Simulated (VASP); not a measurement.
## MnSnF6: single point with LDA+U

The system is MnSnF6.

```
Mn Sn F
1.0
     2.70500    1.56173    4.71200
    -2.70500    1.56173    4.71200
     0.00000   -3.12346    4.71200
Mn Sn F
1 1 6
Cartesian
  0.0000 0.0000 7.0680
  0.0000 0.0000 0.0000
  -1.0495 1.8616 5.8853
  -1.0874 -1.8397 5.8853
  2.1369 -0.0219 5.8853
  1.0495 -1.8616 8.2507
  1.0874 1.8397 8.2507
  -2.1369 0.0219 8.2507
```

- Program: VASP 6.6.1
- Task: single point
- Functional: LDA
- Potentials or basis: VASP PAW LDA potentials, release 64 (Mn_sv, Sn_d, F)
- Cutoff: 700 eV
- k mesh: 4 × 4 × 4
- Occupations: gaussian, width 0.05 eV
- Spin: collinear spin, ferromagnetic start
- Starting moments: [4.97, 0.0, 0.01, 0.01, 0.01, 0.01, 0.01, 0.01] μB
- Hubbard terms: Mn d U = 2.0 eV

```
Pressure                                              : -15.1 GPa
Largest force                                         : 1.380 eV/Å
Band gap on the k mesh                                : 2.77 eV (least direct gap 2.81 eV)
Net moment                                            : 5.00 μB per cell
Site moments                                          : Mn +4.51; Sn +0.01; F +0.01 μB
Valence electrons inside the program's atomic spheres : Mn 12.66; Sn 12.10; F 6.02
```

Forces on the atoms (eV/Å):
```
Mn   0.000  0.000  0.000
Sn   0.000  0.000  0.000
F   -0.483 -1.248 -0.337
F    1.322  0.205 -0.337
F   -0.839  1.042 -0.337
F    0.483  1.248  0.337
F   -1.322 -0.205  0.337
F    0.839 -1.042  0.337
```

Stress tensor (GPa, compression positive):
```
-17.03   0.00   0.00
  0.00 -17.03   0.00
  0.00   0.00 -11.35
```

Levels at points of the mesh, in eV from the valence-band top:
Spin up:
```
           k point  band 35  band 36  band 37  band 38  band 39  band 40  band 41  band 42
(0.00, 0.00, 0.00)    -0.63    -0.48    -0.04    -0.04     2.77     6.57     8.26    10.10
(0.50, 0.00, 0.00)    -0.48    -0.45    -0.20    -0.10     4.59     5.35     9.02     9.68
(0.50, 0.50, 0.00)    -0.68    -0.39    -0.11     0.00     4.79     6.01     7.76     8.86
(0.50, 0.50, 0.50)    -0.53    -0.53    -0.10    -0.10     4.52     5.05     8.55     9.93
```
Spin down:
```
           k point  band 30  band 31  band 32  band 33  band 34  band 35  band 36  band 37
(0.00, 0.00, 0.00)    -0.72    -0.61    -0.61    -0.45     3.15     4.48     4.56     4.56
(0.50, 0.00, 0.00)    -0.86    -0.85    -0.56    -0.46     4.44     4.46     4.53     4.65
(0.50, 0.50, 0.00)    -1.01    -0.74    -0.68    -0.48     4.32     4.42     4.46     4.56
(0.50, 0.50, 0.50)    -0.92    -0.92    -0.50    -0.50     4.43     4.52     4.52     4.58
```

Eigenvalues of the final occupation matrices:
```tsv
site	spin	trace	eigenvalues
site 1 d	1	4.58	0.91 0.91 0.91 0.92 0.92
site 1 d	2	0.07	0.01 0.01 0.01 0.03 0.03
```

Run time: 6.5 min on 1 thread of Intel(R) Xeon(R) Platinum 8375C CPU @ 2.90GHz (Ice Lake) (shared host), peak memory 0.4 GiB.

Caveat: the stress differs along the axes, from -17 to -11 GPa; spin-orbit coupling is left out, which moves the levels of the heavy elements; a cell with one magnetic atom can't hold antiferromagnetic order, which such compounds often take; forces of over 1 eV/Å act on the atoms, so gaps and moduli don't describe the material at rest. A k mesh can miss the band edges.
